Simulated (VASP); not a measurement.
# Si2Au (Fm-3m) in VASP: single point with PBE

Aim: the single point of Si2Au with PBE.

Everything below comes from runs of VASP 6.6.1. Logs are shortened: lines on timing, memory, paths and dates and some standing lists are left out, and cuts for length are marked.

## 1. The cell of the first run

It takes space group Fm-3m (No. 225, cubic). Conventional cell: a = 6.067 Å, b = 6.067 Å, c = 6.067 Å, α = 90.00°, β = 90.00°, γ = 90.00°. Within 3.5 Å of Si (site symmetry -43m) lie 4 Au at 2.63 Å and 6 Si at 3.03 Å. Au (site symmetry m-3m) has 8 Si at 2.63 Å within 3.5 Å.

## 2. Single point, PBE

INCAR

```
PREC     = Accurate       # precision mode
ENCUT    = 500            # plane-wave cutoff, eV
EDIFF    = 1E-6           # SCF threshold, eV
ISMEAR   = 0              # smearing method
SIGMA    = 0.2            # smearing width, eV
LREAL    = False          # projectors in reciprocal space
LASPH    = True           # aspherical terms in the spheres
NELM     = 120            # most SCF steps
ALGO     = Normal         # electronic algorithm
ISIF     = 2              # what is computed and relaxed
LWAVE    = False          # write WAVECAR
LCHARG   = False          # write CHGCAR
GGA      = PE             # functional
NBANDS   = 16             # bands
GGA_COMPAT= False
```

KPOINTS

```
regular mesh
0
Gamma
  6 6 6
```

POSCAR

```
Si2Au
1.0
    0.0000000000      3.0334060311      3.0334060311
    3.0334060311      0.0000000000      3.0334060311
    3.0334060311      3.0334060311      0.0000000000
Si Au
2 1
Direct
    0.7500000000      0.7500000000      0.7500000000
    0.2500000000      0.2500000000      0.2500000000
    0.0000000000      0.0000000000      0.0000000000
```

Potentials or basis: VASP PAW PBE potentials, release 64 (Si, Au).

Run with:

```
> cat potpaw_PBE.64/Si/POTCAR potpaw_PBE.64/Au/POTCAR > POTCAR
> mpirun -np 1 vasp_std > vasp.out
```

OUTCAR:

```text
PREC = Accurate
   ENCUT = 500
   EDIFF = 1E-6
   ISMEAR = 0
   LREAL = False
   LASPH = True
   NELM = 120
   ISIF = 2
   GGA = PE

 ion  position               nearest neighbor table
   1  0.750  0.750  0.750-   3 2.63   3 2.63   3 2.63   3 2.63   2 3.03   2 3.03   2 3.03   2 3.03
                             2 3.03   2 3.03
   2  0.250  0.250  0.250-   3 2.63   3 2.63   3 2.63   3 2.63   1 3.03   1 3.03   1 3.03   1 3.03
                             1 3.03   1 3.03
   3  0.000  0.000  0.000-   1 2.63   1 2.63   1 2.63   1 2.63   2 2.63   2 2.63   2 2.63   2 2.63

  LATTYP: Found a face centered cubic cell.
 ALAT       =     6.0668120622

  Lattice vectors:

 A1 = (   0.0000000000,   3.0334060311,   3.0334060311)
 A2 = (   3.0334060311,   0.0000000000,   3.0334060311)
 A3 = (   3.0334060311,   3.0334060311,   0.0000000000)

Analysis of symmetry for initial positions (statically):
=====================================================================
 Subroutine PRICEL returns:
 Original cell was already a primitive cell.

 Routine SETGRP: Setting up the symmetry group for a
 face centered cubic supercell.

 Subroutine GETGRP returns: Found 48 space group operations
 (whereof 48 operations were pure point group operations)
 out of a pool of 48 trial point group operations.

The static configuration has the point symmetry O_h .

Analysis of symmetry for dynamics (positions and initial velocities):
=====================================================================
 Subroutine PRICEL returns:
 Original cell was already a primitive cell.

 Routine SETGRP: Setting up the symmetry group for a
 face centered cubic supercell.

 Subroutine GETGRP returns: Found 48 space group operations
 (whereof 48 operations were pure point group operations)
 out of a pool of 48 trial point group operations.

The dynamic configuration has the point symmetry O_h .

 Subroutine INISYM returns: Found 48 space group operations
 (whereof 48 operations are pure point group operations),
 and found     1 'primitive' translations

----------------------------------------------------------------------------------------

                                     Primitive cell

  volume of cell :      55.8241

  direct lattice vectors                    reciprocal lattice vectors
     0.000000000  3.033406031  3.033406031    -0.164831214  0.164831214  0.164831214
     3.033406031  0.000000000  3.033406031     0.164831214 -0.164831214  0.164831214
     3.033406031  3.033406031  0.000000000     0.164831214  0.164831214 -0.164831214

  length of vectors
     4.289883949  4.289883949  4.289883949     0.285496038  0.285496038  0.285496038

  position of ions in fractional coordinates (direct lattice)
     0.750000000  0.750000000  0.750000000
     0.250000000  0.250000000  0.250000000
     0.000000000  0.000000000  0.000000000

  ion indices of the primitive-cell ions
   primitive index   ion index
                 1           1
                 2           2
                 3           3

----------------------------------------------------------------------------------------

 KPOINTS: regular mesh

Automatic generation of k-mesh.
 Grid dimensions read from file:
 generate k-points for:    6    6    6

 Generating k-lattice:

  Cartesian coordinates                     Fractional coordinates (reciprocal lattice)
    -0.027471869  0.027471869  0.027471869     0.166666667  0.000000000  0.000000000
     0.027471869 -0.027471869  0.027471869     0.000000000  0.166666667  0.000000000
     0.027471869  0.027471869 -0.027471869     0.000000000  0.000000000  0.166666667

  Length of vectors
     0.047582673  0.047582673  0.047582673

  Shift w.r.t. Gamma in fractional coordinates (k-lattice)
     0.000000000  0.000000000  0.000000000

 Subroutine IBZKPT returns following result:
 ===========================================

 Found     16 irreducible k-points:

 Following reciprocal coordinates:
            Coordinates               Weight
  0.000000  0.000000  0.000000      1.000000
  0.166667  0.000000  0.000000      8.000000
  0.333333  0.000000  0.000000      8.000000
  0.500000  0.000000  0.000000      4.000000
  0.166667  0.166667  0.000000      6.000000
  0.333333  0.166667  0.000000     24.000000
[... 8 lines left out ...]
 -0.333333  0.333333  0.166667     24.000000
 -0.333333  0.500000  0.166667     12.000000
   k-points           NKPTS =     16   k-points in BZ     NKDIM =     16   number of bands    NBANDS=     16
   number of dos      NEDOS =    301   number of ions     NIONS =      3
   total plane-waves  NPLWV =  32768
   dimension x,y,z NGX =    32 NGY =   32 NGZ =   32
   dimension x,y,z NGXF=    64 NGYF=   64 NGZF=   64
   ions per type =               2   1
   NGX,Y,Z   is equivalent  to a cutoff of  12.40, 12.40, 12.40 a.u.
   NGXF,Y,Z  is equivalent  to a cutoff of  24.80, 24.80, 24.80 a.u.
 SYSTEM =  unknown system
   PREC   = accura    normal or accurate (medium, high low for compatibility)
   ISTART =      0    job   : 0-new  1-cont  2-samecut
   ICHARG =      2    charge: 1-file 2-atom 10-const
   ISPIN  =      1    spin polarized calculation?
   LNONCOLLINEAR =      F non collinear calculations
   LSORBIT =      F    spin-orbit coupling
   LASPH  =      T    aspherical Exc in radial PAW
   ENCUT  =  500.0 eV  36.75 Ry    6.06 a.u.   7.82  7.82  7.82*2*pi/ulx,y,z
   NELM   =    120;   NELMIN=  2; NELMDL= -5     # of ELM steps
   EDIFF  = 0.1E-05   stopping-criterion for ELM
   LREAL  =      F    real-space projection
   EDIFFG = 0.1E-04   stopping-criterion for IOM
   NSW    =      0    number of steps for IOM
   IBRION =     -1    ionic relax: 0-MD 1-quasi-New 2-CG
   NFREE  =      0    steps in history (QN), initial steepest desc. (CG)
   ISIF   =      2    stress and relaxation
   ISYM   =      2    0-nonsym 1-usesym 2-fastsym
   POTIM  = 0.5000    time-step for ionic-motion
   TEBEG  =    0.0;   TEEND  =   0.0 temperature during run
   PSTRESS=    0.0 pullay stress
   NELECT =      19.0000    total number of electrons
   NUPDOWN=      -1.0000    fix difference up-down
   EMIN   =  10.00;   EMAX   =-10.00  energy-range for DOS
   EFERMI =   0.00;   METHOD = LEGACY
   ISMEAR =     0;   SIGMA  =   0.20  broadening in eV -4-tet -1-fermi 0-gaus
   EFERMI_NEDOS =   21; number of points for ismear=-14 and -15
   IALGO  =     38    algorithm
   IMIX   =      4    mixing-type and parameters
     AMIX     =   0.40;   BMIX     =  1.00
     AMIX_MAG =   1.60;   BMIX_MAG =  1.00
  volume/ion in A,a.u.               =      18.61       125.57
  Fermi-wavevector in a.u.,A,eV,Ry     =   1.143016  2.159986 17.775803  1.306485
  Thomas-Fermi vector in A             =   2.279712
   LORBIT       =      0    0 simple, 1 ext, 2 COOP (PROOUT), +10 PAW based schemes
   GGA     = PE    functional components
   LHFCALC =     F    Hartree Fock is set to
   AEXX    =    0.0000 exact exchange contribution
   IVDW    =     0    specifies the selected vdW correction
   LEPSILON=     F    determine dielectric tensor
   LRPA    =     F    only Hartree local field effects (RPA)
 non-spin polarized calculation
 Gauss-broadening in eV      SIGMA  =   0.20
  energy-cutoff  :      500.00
  volume of cell :       55.82
 maximum number of plane-waves:      1435
   NGX = 15   NGY = 15   NGZ = 15

 number of electron      19.0000002 magnetization

 Free energy of the ion-electron system (eV)
  ---------------------------------------------------
  ext. energy  EPLUGINS =         0.00000000
  ---------------------------------------------------
  free energy    TOTEN  =       -13.27582774 eV

  energy without entropy =      -13.23705164  energy(sigma->0) =      -13.25643969

 E-fermi :   8.0185     XC(G=0): -10.6312

 val. band max:        8.0033731928   @ k =  -0.1667   0.1667   0.0000
 cond. band min:       8.0643102725   @ k =   0.5000   0.3333   0.1667
 fundamental gap:      0.0609370796
 Fermi energy:         8.0184984975

 k-point     1 :       0.0000    0.0000    0.0000
  band No.  band energies     occupation
      1      -4.2230      2.00000
      2       0.9929      2.00000
      3       0.9929      2.00000
      4       0.9929      2.00000
      5       2.3002      2.00000
      6       2.3002      2.00000
[... 8 lines left out ...]
     15      11.4537      0.00000
     16      11.4537      0.00000

 k-point     2 :       0.1667    0.0000    0.0000
  band No.  band energies     occupation
      1      -3.8859      2.00000
      2       0.5764      2.00000
      3       1.0984      2.00000
      4       1.0984      2.00000
      5       2.2770      2.00000
      6       2.2770      2.00000
[... 8 lines left out ...]
     15      12.1898      0.00000
     16      12.1898      0.00000

 k-point     3 :       0.3333    0.0000    0.0000
  band No.  band energies     occupation
      1      -2.9596      2.00000
      2      -0.1636      2.00000
      3       1.2790      2.00000
      4       1.2790      2.00000
      5       2.3229      2.00000
      6       2.3229      2.00000
[... 8 lines left out ...]
     15      14.1319      0.00000
     16      14.1319      0.00000

 k-point     4 :       0.5000    0.0000    0.0000
  band No.  band energies     occupation
      1      -2.1128      2.00000
      2      -0.7512      2.00000
      3       1.3382      2.00000
      4       1.3382      2.00000
      5       2.2455      2.00000
      6       2.4218      2.00000
[... 8 lines left out ...]
     15      15.5777      0.00000
     16      15.6546      0.00000
[... 172 lines left out ...]
 k-point    14 :       0.5000    0.3333    0.1667
  band No.  band energies     occupation
      1      -2.1243      2.00000
      2      -0.4354      2.00000
      3       1.3409      2.00000
      4       1.6612      2.00000
      5       2.0215      2.00000
      6       2.3741      2.00000
[... 8 lines left out ...]
     15      14.7752      0.00000
     16      16.3123      0.00000

 k-point    15 :      -0.3333    0.3333    0.1667
  band No.  band energies     occupation
      1      -1.2664      2.00000
      2      -0.7510      2.00000
      3       1.3532      2.00000
      4       1.5281      2.00000
      5       1.8027      2.00000
      6       2.4323      2.00000
[... 8 lines left out ...]
     15      13.4525      0.00000
     16      17.4326      0.00000

 k-point    16 :      -0.3333    0.5000    0.1667
  band No.  band energies     occupation
      1      -0.8244      2.00000
      2      -0.6772      2.00000
      3       0.6653      2.00000
      4       1.7868      2.00000
      5       2.0490      2.00000
      6       2.3727      2.00000
[... 8 lines left out ...]
     15      14.6205      0.00000
     16      16.3332      0.00000

------------------------ aborting loop because EDIFF is reached ----------------------------------------

  FORCE on cell =-STRESS in cart. coord.  units (eV):
  Direction    XX          YY          ZZ          XY          YZ          ZX
  --------------------------------------------------------------------------------------
  -------------------------------------------------------------------------------------
  Total        0.0422424      0.0422424      0.0422424     -0.0000000      0.0000000      0.0000000
  in kB        1.2123776      1.2123776      1.2123776     -0.0000000      0.0000000      0.0000000
  external PRESSURE =       1.2123776 kB  Pullay stress =       0.0000000 kB

 VOLUME and BASIS-vectors are now :
 -----------------------------------------------------------------------------
  energy-cutoff  :      500.00
  volume of cell :       55.82
      direct lattice vectors                 reciprocal lattice vectors
     0.000000000  3.033406031  3.033406031    -0.164831214  0.164831214  0.164831214
     3.033406031  0.000000000  3.033406031     0.164831214 -0.164831214  0.164831214
     3.033406031  3.033406031  0.000000000     0.164831214  0.164831214 -0.164831214

 POSITION                                       TOTAL-FORCE (eV/Angst)
 -----------------------------------------------------------------------------------
      4.55011      4.55011      4.55011        -0.000000     -0.000000     -0.000000
      1.51670      1.51670      1.51670         0.000000      0.000000      0.000000
      0.00000      0.00000      0.00000        -0.000000     -0.000000     -0.000000
 -----------------------------------------------------------------------------------
    total drift:                                0.000000     -0.000000      0.000000

  FREE ENERGIE OF THE ION-ELECTRON SYSTEM (eV)
  ---------------------------------------------------
  free  energy   TOTEN  =       -13.2758277355 eV

  energy  without entropy=      -13.2370516414  energy(sigma->0) =      -13.25643969
```

It took 20 s on 1 thread of Intel Xeon 8481C, shared host; peak memory 0.18 GiB.

Results:

```yaml
Free_energy: -13.2758 eV
Pressure: 0.1 GPa
Band_gap_on_the_k_mesh: zero (an odd number of electrons rules out a gap without spin polarisation)
```

Caveat: spin-orbit coupling is left out, which moves the levels of the heavy elements; an odd number of electrons without spin polarisation forces a metal; a magnetic or distorted state may lie lower.

The gap in the log of VASP goes by the Fermi energy; the results here count the filled bands.